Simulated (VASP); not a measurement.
# RbMgSbO3 (R3m) in VASP: single point with PBE

Aim: the single point of RbMgSbO3 with PBE.

All numbers are computed with VASP 6.6.1; they aren't measurements. Logs are shortened: lines on timing, memory, paths and dates and some standing lists are left out, and cuts for length are marked.

### 1 The cell of the first run

The structure is trigonal, space group R3m (No. 160). The conventional cell has a = 6.286 Å, b = 6.286 Å, c = 11.309 Å, α = 90.00°, β = 90.00°, γ = 120.00°. Rb (site symmetry 3m) has 9 O at 3.24 to 3.31 Å and 4 Sb at 3.63 to 3.68 Å and 3 Mg at 3.77 Å within 4.3 Å. Within 2.5 Å of Mg (site symmetry 3m) lie 3 O at 1.91 Å. Within 2.6 Å of Sb (site symmetry 3m) lie 3 O at 1.95 Å. Within 2.5 Å of O (site symmetry m) lie 1 Mg at 1.91 Å and 1 Sb at 1.95 Å.

### 2 Single point, PBE

INCAR reads:

```
PREC = Accurate
ENCUT = 600
EDIFF = 1E-6
ISMEAR = 0
SIGMA = 0.01
LREAL = False
LASPH = True
NELM = 120
ALGO = Normal
ISIF = 2
LWAVE = False
LCHARG = False
GGA = PE
NBANDS = 26
GGA_COMPAT = False
```

KPOINTS reads:

```
regular mesh
0
Gamma
  4 4 4
```

POSCAR reads:

```
RbMgSbO3
1.0
    3.1430080000      1.8146170000      3.7695940000
   -3.1430080000      1.8146170000      3.7695940000
    0.0000000000     -3.6292340000      3.7695940000
Rb Mg Sb O
1 1 1 3
Direct
    0.8952780000      0.8952780000      0.8952780000
    0.3185390000      0.3185390000      0.3185390000
    0.5701280000      0.5701280000      0.5701280000
    0.4946450000      0.4946450000      0.9672600000
    0.9672600000      0.4946450000      0.4946450000
    0.4946450000      0.9672600000      0.4946450000
```

Potentials or basis: VASP PAW PBE potentials, release 64 (Rb_sv, Mg, Sb, O).

Started as:

```console
> cat potpaw_PBE.64/Rb_sv/POTCAR potpaw_PBE.64/Mg/POTCAR potpaw_PBE.64/Sb/POTCAR potpaw_PBE.64/O/POTCAR > POTCAR
> mpirun -np 1 vasp_std > vasp.out
```

OUTCAR:

```text
PREC = Accurate
   ENCUT = 600
   EDIFF = 1E-6
   ISMEAR = 0
   LREAL = False
   LASPH = True
   NELM = 120
   ISIF = 2
   GGA = PE

 ion  position               nearest neighbor table
   1  0.895  0.895  0.895-   5 3.24   6 3.24   4 3.24   4 3.31   4 3.31   5 3.31   6 3.31   6 3.31
                             5 3.31   3 3.63   3 3.63   3 3.63   3 3.68   2 3.77   2 3.77   2 3.77
   2  0.319  0.319  0.319-   5 1.91   6 1.91   4 1.91   3 2.85   1 3.77   1 3.77   1 3.77   1 4.56
                             1 4.56   1 4.56
   3  0.570  0.570  0.570-   5 1.95   6 1.95   4 1.95   2 2.85   1 3.63   1 3.63   1 3.63   1 3.68

   4  0.495  0.495  0.967-   2 1.91   3 1.95   1 3.24   1 3.31   1 3.31
   5  0.967  0.495  0.495-   2 1.91   3 1.95   1 3.24   1 3.31   1 3.31
   6  0.495  0.967  0.495-   2 1.91   3 1.95   1 3.24   1 3.31   1 3.31

  LATTYP: Found a trigonal (rhomboedric) cell.
 ALAT       =     5.2327027769
 COS(alpha) =     0.2784456479

  Lattice vectors:

 A1 = (   3.1430080000,   1.8146170000,   3.7695940000)
 A2 = (  -3.1430080000,   1.8146170000,   3.7695940000)
 A3 = (   0.0000000000,  -3.6292340000,   3.7695940000)

Analysis of symmetry for initial positions (statically):
=====================================================================
 Subroutine PRICEL returns:
 Original cell was already a primitive cell.

 Routine SETGRP: Setting up the symmetry group for a
 trigonal (rhombohedral) supercell.

 Subroutine GETGRP returns: Found  6 space group operations
 (whereof  6 operations were pure point group operations)
 out of a pool of 12 trial point group operations.

The static configuration has the point symmetry C_3v.

Analysis of symmetry for dynamics (positions and initial velocities):
=====================================================================
 Subroutine PRICEL returns:
 Original cell was already a primitive cell.

 Routine SETGRP: Setting up the symmetry group for a
 trigonal (rhombohedral) supercell.

 Subroutine GETGRP returns: Found  6 space group operations
 (whereof  6 operations were pure point group operations)
 out of a pool of 12 trial point group operations.

The dynamic configuration has the point symmetry C_3v.

 Subroutine INISYM returns: Found  6 space group operations
 (whereof  6 operations are pure point group operations),
 and found     1 'primitive' translations

[... 93 lines left out ...]
   NSW    =      0    number of steps for IOM
   IBRION =     -1    ionic relax: 0-MD 1-quasi-New 2-CG
   NFREE  =      0    steps in history (QN), initial steepest desc. (CG)
   ISIF   =      2    stress and relaxation
   ISYM   =      2    0-nonsym 1-usesym 2-fastsym
   POTIM  = 0.5000    time-step for ionic-motion
   TEBEG  =    0.0;   TEEND  =   0.0 temperature during run
   PSTRESS=    0.0 pullay stress
   NELECT =      34.0000    total number of electrons
   NUPDOWN=      -1.0000    fix difference up-down
   EMIN   =  10.00;   EMAX   =-10.00  energy-range for DOS
   EFERMI =   0.00;   METHOD = LEGACY
   ISMEAR =     0;   SIGMA  =   0.01  broadening in eV -4-tet -1-fermi 0-gaus
   EFERMI_NEDOS =   21; number of points for ismear=-14 and -15
   IALGO  =     38    algorithm
   IMIX   =      4    mixing-type and parameters
     AMIX     =   0.40;   BMIX     =  1.00
     AMIX_MAG =   1.60;   BMIX_MAG =  1.00
  volume/ion in A,a.u.               =      21.50       145.08
  Fermi-wavevector in a.u.,A,eV,Ry     =   1.049645  1.983541 14.990277  1.101754
  Thomas-Fermi vector in A             =   2.184616
   LORBIT       =      0    0 simple, 1 ext, 2 COOP (PROOUT), +10 PAW based schemes
   GGA     = PE    functional components
   LHFCALC =     F    Hartree Fock is set to
   AEXX    =    0.0000 exact exchange contribution
   IVDW    =     0    specifies the selected vdW correction
   LEPSILON=     F    determine dielectric tensor
   LRPA    =     F    only Hartree local field effects (RPA)
 non-spin polarized calculation
 Gauss-broadening in eV      SIGMA  =   0.01
  energy-cutoff  :      600.00
  volume of cell :      129.00
 maximum number of plane-waves:      4335
 NGX is ok and might be reduce to    42

 number of electron      33.9999992 magnetization

 Free energy of the ion-electron system (eV)
  ---------------------------------------------------
  ext. energy  EPLUGINS =         0.00000000
  ---------------------------------------------------
  free energy    TOTEN  =       -31.87080430 eV

  energy without entropy =      -31.87080430  energy(sigma->0) =      -31.87080430

 E-fermi :   1.7782     XC(G=0):  -8.0859

 val. band max:        1.6810060435   @ k =   0.5000   0.5000   0.5000
 cond. band min:       4.4873491980   @ k =   0.0000   0.0000   0.0000
 fundamental gap:      2.8063431544
 Fermi energy:         1.7782070539

 k-point     1 :       0.0000    0.0000    0.0000
  band No.  band energies     occupation
      1     -24.6948      2.00000
      2     -16.4814      2.00000
      3     -15.3857      2.00000
      4     -15.3857      2.00000
      5      -8.8521      2.00000
      6      -8.8521      2.00000
[... 366 lines left out ...]
     25      10.1436      0.00000
     26      10.2492      0.00000

------------------------ aborting loop because EDIFF is reached ----------------------------------------

  FORCE on cell =-STRESS in cart. coord.  units (eV):
  Direction    XX          YY          ZZ          XY          YZ          ZX
  --------------------------------------------------------------------------------------
  -------------------------------------------------------------------------------------
  Total        0.0608363      0.0608363      1.8480074      0.0000000      0.0000000      0.0000000
  in kB        0.7556085      0.7556089     22.9529235      0.0000000      0.0000000      0.0000000
  external PRESSURE =       8.1547136 kB  Pullay stress =       0.0000000 kB

 VOLUME and BASIS-vectors are now :
 -----------------------------------------------------------------------------
  energy-cutoff  :      600.00
  volume of cell :      129.00
      direct lattice vectors                 reciprocal lattice vectors
     3.143008000  1.814617000  3.769594000     0.159083273  0.091846746  0.088426853
    -3.143008000  1.814617000  3.769594000    -0.159083273  0.091846746  0.088426853
     0.000000000 -3.629234000  3.769594000     0.000000000 -0.183693492  0.088426853

 POSITION                                       TOTAL-FORCE (eV/Angst)
 -----------------------------------------------------------------------------------
      0.00000      0.00000     10.12450        -0.000000     -0.000000      0.001830
      0.00000      0.00000      3.60229        -0.000000     -0.000000      0.048149
      0.00000      0.00000      6.44745        -0.000000     -0.000000     -0.020612
      0.00000     -1.71523      7.37540        -0.000000     -0.021312     -0.009789
      1.48543      0.85762      7.37540         0.018457      0.010656     -0.009789
     -1.48543      0.85762      7.37540        -0.018457      0.010656     -0.009789
 -----------------------------------------------------------------------------------
    total drift:                                0.000000      0.000011      0.000117

  FREE ENERGIE OF THE ION-ELECTRON SYSTEM (eV)
  ---------------------------------------------------
  free  energy   TOTEN  =       -31.8708042965 eV

  energy  without entropy=      -31.8708042965  energy(sigma->0) =      -31.87080430
```

stdout:

```text
POSCAR found type information on POSCAR RbMgSbO
 POSCAR found :  4 types and       6 ions
 scaLAPACK will be used
 LDA part: xc-table for (Slater+PW92), standard interpolation
 POSCAR, INCAR and KPOINTS ok, starting setup
 FFT: planning ... GRIDC
 FFT: planning ... GRID_SOFT
 FFT: planning ... GRID
 WAVECAR not read
 entering main loop
```

It took 74 s on 1 thread of Intel Xeon 8481C, shared host; peak memory 0.29 GiB.

Results:

| Quantity | Value |
| --- | --- |
| Free energy | -31.8708 eV |
| Pressure | 0.8 GPa |
| Largest force | 0.048 eV/Å |
| Band gap on the k mesh | 2.81 eV (least direct gap 2.83 eV) |

Forces on the atoms (eV/Å):
```
Rb   0.000  0.000  0.002
Mg   0.000  0.000  0.048
Sb   0.000  0.000 -0.021
O    0.000 -0.021 -0.010
O    0.018  0.011 -0.010
O   -0.018  0.011 -0.010
```

Stress tensor (GPa, compression positive):
```
0.08 0.00 0.00
0.00 0.08 0.00
0.00 0.00 2.30
```

Caveat: spin-orbit coupling is left out, which moves the levels of the heavy elements. A k mesh can miss the band edges.
